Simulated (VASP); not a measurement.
# ZnCd2SeS2 (P4/mmm) in VASP: further runs, part 2 of 2

VASP 6.6.1. The steps go on from the part before.

## 5. Single point, PBE

This run uses another cell than the first one, of 33.14 Å³/atom.

Contents of INCAR:

```
PREC = Accurate
ENCUT = 500
EDIFF = 1E-6
ISMEAR = 0
SIGMA = 0.15
LREAL = F
LASPH = T
NELM = 120
ALGO = Normal
ISIF = 2
LWAVE = F
LCHARG = T
GGA = PE
LELF = T
LVHAR = T
NBANDS = 36
GGA_COMPAT = F
```

Contents of KPOINTS:

```
regular mesh
0
Gamma
  3 3 2
```

Contents of POSCAR:

```
ZnCd2SeS2
1.0
    5.1876916575      0.0000000000      0.0000000000
    0.0000000000      5.1876916575      0.0000000000
    0.0000000000      0.0000000000      7.3873848623
Zn Cd Se S
1 2 1 2
Direct
    0.0000000000      0.0000000000      0.0000000000
    0.0000000000      0.5000000000      0.5000000000
    0.5000000000      0.0000000000      0.5000000000
    0.5000000000      0.5000000000      0.5000000000
    0.0000000000      0.0000000000      0.7110515405
    0.0000000000      0.0000000000      0.2889484595
```

Potentials or basis: VASP PAW PBE potentials, release 64 (Zn, Cd, Se, S).

On the command line:

```console
$ cat potpaw_PBE.64/Zn/POTCAR potpaw_PBE.64/Cd/POTCAR potpaw_PBE.64/Se/POTCAR potpaw_PBE.64/S/POTCAR > POTCAR
$ mpirun -np 1 vasp_std > vasp.out
```

OUTCAR:

```text
PREC = Accurate
   ENCUT = 500
   EDIFF = 1E-6
   ISMEAR = 0
   LREAL = F
   LASPH = T
   NELM = 120
   ISIF = 2
   GGA = PE

 ion  position               nearest neighbor table
   1  0.000  0.000  0.000-   5 2.13   6 2.13
   2  0.000  0.500  0.500-   4 2.59   4 2.59   6 3.03   5 3.03   6 3.03   5 3.03   3 3.67   3 3.67
                             3 3.67   3 3.67
   3  0.500  0.000  0.500-   4 2.59   4 2.59   6 3.03   5 3.03   5 3.03   6 3.03   2 3.67   2 3.67
                             2 3.67   2 3.67
   4  0.500  0.500  0.500-   2 2.59   3 2.59   3 2.59   2 2.59
   5  0.000  0.000  0.711-   1 2.13   2 3.03   3 3.03   2 3.03   3 3.03
   6  0.000  0.000  0.289-   1 2.13   2 3.03   3 3.03   2 3.03   3 3.03

  LATTYP: Found a simple tetragonal cell.
 ALAT       =     5.1876916575
 C/A-ratio  =     1.4240215784

  Lattice vectors:

 A1 = (   5.1876916575,   0.0000000000,   0.0000000000)
 A2 = (   0.0000000000,   5.1876916575,   0.0000000000)
 A3 = (   0.0000000000,   0.0000000000,   7.3873848623)

Analysis of symmetry for initial positions (statically):
=====================================================================
 Subroutine PRICEL returns:
 Original cell was already a primitive cell.

 Routine SETGRP: Setting up the symmetry group for a
 simple tetragonal supercell.

 Subroutine GETGRP returns: Found 16 space group operations
 (whereof 16 operations were pure point group operations)
 out of a pool of 16 trial point group operations.

The static configuration has the point symmetry D_4h.

Analysis of symmetry for dynamics (positions and initial velocities):
=====================================================================
 Subroutine PRICEL returns:
 Original cell was already a primitive cell.

 Routine SETGRP: Setting up the symmetry group for a
 simple tetragonal supercell.

 Subroutine GETGRP returns: Found 16 space group operations
 (whereof 16 operations were pure point group operations)
 out of a pool of 16 trial point group operations.

The dynamic configuration has the point symmetry D_4h.

 Subroutine INISYM returns: Found 16 space group operations
 (whereof 16 operations are pure point group operations),
 and found     1 'primitive' translations

----------------------------------------------------------------------------------------

                                     Primitive cell

  volume of cell :     198.8104

  direct lattice vectors                    reciprocal lattice vectors
     5.187691658  0.000000000  0.000000000     0.192763962  0.000000000  0.000000000
     0.000000000  5.187691658  0.000000000     0.000000000  0.192763962  0.000000000
     0.000000000  0.000000000  7.387384862     0.000000000  0.000000000  0.135365900

  length of vectors
     5.187691658  5.187691658  7.387384862     0.192763962  0.192763962  0.135365900

  position of ions in fractional coordinates (direct lattice)
     0.000000000  0.000000000  0.000000000
     0.000000000  0.500000000  0.500000000
     0.500000000  0.000000000  0.500000000
     0.500000000  0.500000000  0.500000000
     0.000000000  0.000000000  0.711051541
     0.000000000  0.000000000  0.288948459

  ion indices of the primitive-cell ions
   primitive index   ion index
[... 30 lines left out ...]

 Found      6 irreducible k-points:

 Following reciprocal coordinates:
            Coordinates               Weight
  0.000000  0.000000  0.000000      1.000000
  0.333333  0.000000  0.000000      4.000000
  0.333333  0.333333  0.000000      4.000000
  0.000000  0.000000  0.500000      1.000000
  0.333333  0.000000  0.500000      4.000000
  0.333333  0.333333  0.500000      4.000000
   k-points           NKPTS =      6   k-points in BZ     NKDIM =      6   number of bands    NBANDS=     36
   number of dos      NEDOS =    301   number of ions     NIONS =      6
   total plane-waves  NPLWV =  86400
   dimension x,y,z NGX =    40 NGY =   40 NGZ =   54
   dimension x,y,z NGXF=    80 NGYF=   80 NGZF=  108
   ions per type =               1   2   1   2
   NGX,Y,Z   is equivalent  to a cutoff of  12.82, 12.82, 12.15 a.u.
   NGXF,Y,Z  is equivalent  to a cutoff of  25.64, 25.64, 24.30 a.u.
 SYSTEM =  unknown system
   PREC   = accura    normal or accurate (medium, high low for compatibility)
   ISTART =      0    job   : 0-new  1-cont  2-samecut
   ICHARG =      2    charge: 1-file 2-atom 10-const
   ISPIN  =      1    spin polarized calculation?
   LNONCOLLINEAR =      F non collinear calculations
   LSORBIT =      F    spin-orbit coupling
   LASPH  =      T    aspherical Exc in radial PAW
   ENCUT  =  500.0 eV  36.75 Ry    6.06 a.u.   9.46  9.46 13.47*2*pi/ulx,y,z
   NELM   =    120;   NELMIN=  2; NELMDL= -5     # of ELM steps
   EDIFF  = 0.1E-05   stopping-criterion for ELM
   LREAL  =      F    real-space projection
   EDIFFG = 0.1E-04   stopping-criterion for IOM
   NSW    =      0    number of steps for IOM
   IBRION =     -1    ionic relax: 0-MD 1-quasi-New 2-CG
   NFREE  =      0    steps in history (QN), initial steepest desc. (CG)
   ISIF   =      2    stress and relaxation
   ISYM   =      2    0-nonsym 1-usesym 2-fastsym
   POTIM  = 0.5000    time-step for ionic-motion
   TEBEG  =    0.0;   TEEND  =   0.0 temperature during run
   PSTRESS=    0.0 pullay stress
   NELECT =      54.0000    total number of electrons
   NUPDOWN=      -1.0000    fix difference up-down
   EMIN   =  10.00;   EMAX   =-10.00  energy-range for DOS
   EFERMI =   0.00;   METHOD = LEGACY
   ISMEAR =     0;   SIGMA  =   0.15  broadening in eV -4-tet -1-fermi 0-gaus
   EFERMI_NEDOS =   21; number of points for ismear=-14 and -15
   IALGO  =     38    algorithm
   IMIX   =      4    mixing-type and parameters
     AMIX     =   0.40;   BMIX     =  1.00
     AMIX_MAG =   1.60;   BMIX_MAG =  1.00
  volume/ion in A,a.u.               =      33.14       223.61
  Fermi-wavevector in a.u.,A,eV,Ry     =   1.060213  2.003512 15.293647  1.124051
  Thomas-Fermi vector in A             =   2.195586
   LORBIT       =      0    0 simple, 1 ext, 2 COOP (PROOUT), +10 PAW based schemes
   GGA     = PE    functional components
   LHFCALC =     F    Hartree Fock is set to
   AEXX    =    0.0000 exact exchange contribution
   IVDW    =     0    specifies the selected vdW correction
   LEPSILON=     F    determine dielectric tensor
   LRPA    =     F    only Hartree local field effects (RPA)
 non-spin polarized calculation
 Gauss-broadening in eV      SIGMA  =   0.15
  energy-cutoff  :      500.00
  volume of cell :      198.81
 maximum number of plane-waves:      5079
 NGX is ok and might be reduce to    40
   NGX = 19   NGY = 19   NGZ = 27

 number of electron      53.9999974 magnetization

 Free energy of the ion-electron system (eV)
  ---------------------------------------------------
  ext. energy  EPLUGINS =         0.00000000
  ---------------------------------------------------
  free energy    TOTEN  =       -15.78987791 eV

  energy without entropy =      -15.77287729  energy(sigma->0) =      -15.78137760

 E-fermi :  -0.3343     XC(G=0):  -7.4896

 val. band max:       -0.4995582704   @ k =   0.3333   0.0000   0.0000
 cond. band min:      -0.2543695476   @ k =   0.0000   0.0000   0.0000
 fundamental gap:      0.2451887229
 Fermi energy:        -0.3342960891

 k-point     1 :       0.0000    0.0000    0.0000
  band No.  band energies     occupation
      1     -13.1401      2.00000
      2     -12.2976      2.00000
      3     -11.3711      2.00000
      4      -8.4837      2.00000
      5      -8.3639      2.00000
      6      -8.3192      2.00000
[... 223 lines left out ...]
     35       5.5970      0.00000
     36       6.5729      0.00000

------------------------ aborting loop because EDIFF is reached ----------------------------------------

  FORCE on cell =-STRESS in cart. coord.  units (eV):
  Direction    XX          YY          ZZ          XY          YZ          ZX
  --------------------------------------------------------------------------------------
  -------------------------------------------------------------------------------------
  Total        0.3629953      0.3629953      0.6068455      0.0000000      0.0000000      0.0000000
  in kB        2.9253142      2.9253142      4.8904598      0.0000000      0.0000000      0.0000000
  external PRESSURE =       3.5803628 kB  Pullay stress =       0.0000000 kB

 VOLUME and BASIS-vectors are now :
 -----------------------------------------------------------------------------
  energy-cutoff  :      500.00
  volume of cell :      198.81
      direct lattice vectors                 reciprocal lattice vectors
     5.187691658  0.000000000  0.000000000     0.192763962  0.000000000  0.000000000
     0.000000000  5.187691658  0.000000000     0.000000000  0.192763962  0.000000000
     0.000000000  0.000000000  7.387384862     0.000000000  0.000000000  0.135365900

 POSITION                                       TOTAL-FORCE (eV/Angst)
 -----------------------------------------------------------------------------------
      0.00000      0.00000      0.00000         0.000000     -0.000000      0.000000
      0.00000      2.59385      3.69369         0.000000     -0.000000      0.000000
      2.59385      0.00000      3.69369         0.000000     -0.000000      0.000000
      2.59385      2.59385      3.69369         0.000000     -0.000000      0.000000
      0.00000      0.00000      5.25281         0.000000      0.000000     -0.029148
      0.00000      0.00000      2.13457         0.000000      0.000000      0.029148
 -----------------------------------------------------------------------------------
    total drift:                               -0.000000      0.000000     -0.000000

  FREE ENERGIE OF THE ION-ELECTRON SYSTEM (eV)
  ---------------------------------------------------
  free  energy   TOTEN  =       -15.7898779115 eV

  energy  without entropy=      -15.7728772893  energy(sigma->0) =      -15.78137760
```

Run time: 50 s. Hardware: 1 thread of Intel Xeon 8481C, shared host; peak memory 0.29 GiB.

What came out:

| Quantity | Value |
| --- | --- |
| Free energy | -15.7899 eV |
| Pressure | 0.4 GPa |
| Largest force | 0.029 eV/Å |
| Band gap on the k mesh | 0.25 eV (least direct gap 0.49 eV) |

Forces in eV/Å, atoms in the order of the input:
```
Zn   0.000  0.000  0.000
Cd   0.000  0.000  0.000
Cd   0.000  0.000  0.000
Se   0.000  0.000  0.000
S    0.000  0.000 -0.029
S    0.000  0.000  0.029
```

Stress tensor (GPa, compression positive):
```
0.29 0.00 0.00
0.00 0.29 0.00
0.00 0.00 0.49
```

Caveat: the k points lie up to 0.43 Å⁻¹ apart; semilocal functionals underestimate gaps, and a narrow one can read as zero.

## 6. Relaxation of cell and atoms, PBE

This run uses another cell than the first one, of 22.90 Å³/atom.

Contents of INCAR:

```
SYSTEM = ZnCd2SeS2
PREC = Accurate
ENCUT = 500
EDIFF = 1E-7
ISMEAR = 0
SIGMA = 0.15
LREAL = .False.
LASPH = .True.
NELM = 120
ALGO = Normal
ISIF = 3
LWAVE = .False.
LCHARG = .False.
GGA = PE
IBRION = 2
NSW = 36
EDIFFG = -0.08
GGA_COMPAT = .False.
NELMIN = 4
```

Contents of KPOINTS:

```
Automatic mesh
0
Gamma
  3 3 2
  0 0 0
```

Contents of POSCAR:

```
ZnCd2SeS2
1.0
    4.2324487200      0.0000000000      0.0000000000
    0.0000000000      4.2324487200      0.0000000000
    0.0000000000      0.0000000000      7.6709313300
Zn Cd Se S
1 2 1 2
Direct
    0.5000000000      0.5000000000      0.0000000000
    0.0000000000      0.0000000000      0.2430049900
    0.0000000000      0.0000000000      0.7569950100
    0.5000000000      0.5000000000      0.5000000000
    0.0000000000      0.5000000000      0.0000000000
    0.5000000000      0.0000000000      0.0000000000
```

Potentials or basis: VASP PAW PBE potentials, release 64 (Zn, Cd, Se, S).

On the command line:

```console
$ cat potpaw_PBE.64/Zn/POTCAR potpaw_PBE.64/Cd/POTCAR potpaw_PBE.64/Se/POTCAR potpaw_PBE.64/S/POTCAR > POTCAR
$ mpirun -np 1 vasp_std > vasp.out
```

Run time: 4.1 min. Hardware: 1 thread of Intel Xeon 8481C, shared host; peak memory 0.26 GiB.

Results (log left out):

| Quantity | Value |
| --- | --- |
| Free energy | -14.3777 eV |
| Relaxed volume | 22.31 Å³/atom |
| Relaxed cell | a = 4.727 Å, b = 4.727 Å, c = 5.990 Å, α = 90.00°, β = 90.00°, γ = 90.00° |
| Space group after relaxing (to 0.1 Å) | P4/mmm (No. 123) |
| Energy gained by relaxing | 373.7 meV/atom |
| Ionic steps | 13 |
| Pressure after relaxing | 0.1 GPa |
| Largest force after relaxing | 0.013 eV/Å |
| Band gap on the k mesh | zero (bands 27 and 28 overlap by 0.41 eV) |

Forces on the atoms (eV/Å):
```
Zn   0.000  0.000  0.000
Cd   0.000  0.000 -0.013
Cd   0.000  0.000  0.013
Se   0.000  0.000  0.000
S    0.000  0.000  0.000
S    0.000  0.000  0.000
```

Stress tensor (GPa, compression positive):
```
-0.08  0.00  0.00
 0.00 -0.08  0.00
 0.00  0.00  0.44
```

The path:
| step | energy change (eV) | largest force (eV/Å) | pressure (GPa) | volume (Å³) |
| --- | --- | --- | --- | --- |
| 1 | 0.0000 | 1.1577 | 9.50 | 137.41 |
| 2 | -1.3114 | 0.0501 | -4.32 | 165.16 |
| 3 | -1.3383 | 0.0847 | -3.04 | 160.70 |
| 4 | -1.7252 | 0.2274 | -2.66 | 152.77 |
| 5 | -2.1346 | 0.4734 | 3.30 | 127.76 |
| 6 | -2.1867 | 0.5506 | 0.10 | 136.20 |
| 7 | -2.1993 | 0.5609 | 0.83 | 133.83 |
| 8 | -2.1996 | 0.5598 | 1.06 | 133.14 |
| 9 | -2.2261 | 0.0245 | -0.44 | 135.21 |
| 10 | -2.2285 | 0.1531 | -0.15 | 134.75 |
| 11 | -2.2335 | 0.1048 | 0.03 | 134.23 |
| 12 | -2.2388 | 0.0121 | 0.44 | 133.05 |
| 13 | -2.2423 | 0.0131 | 0.10 | 133.87 |

Final structure:
```xyz
6
Lattice="4.7274 0.0000 0.0000 0.0000 4.7274 0.0000 0.0000 0.0000 5.9900" Properties=species:S:1:pos:R:3 pbc="T T T"
Zn    2.3637    2.3637    0.0000
Cd    0.0000    0.0000    1.5956
Cd    0.0000    0.0000    4.3944
Se    2.3637    2.3637    2.9950
S     4.7274    2.3637    0.0000
S     2.3637    4.7274    0.0000
```

Levels at points of the mesh, in eV from the Fermi level:
| k point | band 23 | band 24 | band 25 | band 26 | band 27 | band 28 | band 29 | band 30 | band 31 | band 32 |
| --- | --- | --- | --- | --- | --- | --- | --- | --- | --- | --- |
| (0.00, 0.00, 0.00) | -1.03 | -1.03 | -0.86 | -0.33 | -0.33 | -0.06 | 0.45 | 2.53 | 4.53 | 4.77 |
| (0.00, 0.00, 0.50) | -0.94 | -0.94 | -0.92 | -0.74 | -0.74 | -0.44 | 0.00 | 3.09 | 5.05 | 5.05 |

Caveat: the k points lie up to 0.52 Å⁻¹ apart in the final cell; semilocal functionals underestimate gaps, and a narrow one can read as zero; a cell axis changed by over 15 % at a fixed basis, so the end point is rough.

## 7. Overview

| task | cell | gap on the mesh (eV) | pressure (GPa) | largest force (eV/Å) |
| --- | --- | --- | --- | --- |
| single point | a = 4.694, b = 4.694, c = 6.137 Å, 6 atoms, atomic positions A | none | -0.2 | 0.04 |
| single point | a = 5.221, b = 5.221, c = 5.403 Å, 6 atoms, atomic positions B | none | 0.3 | 0.03 |
| single point | a = 4.454, b = 4.454, c = 8.067 Å, 6 atoms, atomic positions C | none | 0.6 | 0.04 |
| single point | a = 5.188, b = 5.188, c = 7.387 Å, 6 atoms, atomic positions D | 0.25 | 0.4 | 0.03 |
| relaxation of cell and atoms | relaxed from a = 4.232, b = 4.232, c = 7.671 Å, 6 atoms, atomic positions E | none | 0.1 | 0.01 |

Alike in all rows: level PBE; potentials or basis VASP PAW PBE potentials, release 64 (Zn, Cd, Se, S); no spin polarisation; k mesh 3 × 3 × 2; cutoff (eV) 500; smearing gaussian 0.15 eV.

Caveats: all runs use coarse meshes; semilocal functionals underestimate gaps, and a narrow one can read as zero; a cell axis changed by over 15 % at a fixed basis, so the end point is rough (at least some runs).

Absolute energies hang on the potentials; compare differences alone.

The gap in the log of VASP goes by the Fermi energy; the results here count the filled bands.